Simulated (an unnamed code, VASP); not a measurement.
## One calculation of MnPt2, two programs

```xyz
3
Lattice="2.8773 0.0000 0.0000 -1.4387 2.4918 0.0000 0.0000 0.0000 6.5758" Properties=species:S:1:pos:R:3 pbc="T T T"
Pt    1.4387    0.8306    2.0793
Pt    0.0000    1.6612    4.4965
Mn    0.0000    0.0000    0.0000
```

Change from the starting cell: volume scaled by 1.02.

Alike in both runs: task single point; functional LDA; k mesh 11 × 11 × 4; occupations fermi-dirac, width 0.05 eV; collinear spin.

|  | VASP | unnamed code |
| --- | --- | --- |
| version | VASP 6.6.1 | unnamed code |
| potentials or method | VASP PAW LDA potentials, release 64 (Pt, Mn_pv), cutoff 520 eV | all-electron LAPW, scalar-relativistic |

|  | VASP | unnamed code | unnamed code less VASP |
| --- | --- | --- | --- |
| gap on the k mesh at the Fermi level (eV) | none | none | - |
| pressure (GPa) | -18.6 | -18.2 | +0.39 |
| traceless stress, the component that is largest in VASP (GPa) | 1.55 | 1.41 | -0.145 |
| rms of the force components (eV/Å) | 0.062 | 0.057 | -0.0049 |
| net moment per atom (μB) | 1.43 | 1.46 | +0.038 |
| size of the moment on the site where the two differ most (μB) | 3.57 | 3.71 | +0.135 |

LDA's correlation is that of Perdew and Zunger in VASP and of Perdew and Wang (1992) in the unnamed code. Site moments also hang on the region over which each program counts them. Atom by atom the forces differ by 0.005 eV/Å (rms over components). A gap of «none» marks a metal or a gap that the smearing closes. The unnamed code ran all-electron here, and VASP with PAW potentials.

Spin-orbit coupling is off throughout.

How long it took:

- unnamed code: 101 s of wall time on 4 threads of an Arm Neoverse V1, started by `dft run input.yaml --threads 4 --pin off --max-ram 12288MiB --backend cpu --events-out ev --progress --plain --runs-dir out`.

Each run was timed once on a host shared with other jobs, which can slow it. A run may also have computed things that aren't shown. The unnamed code was a development build. These times show the scale of the cost.
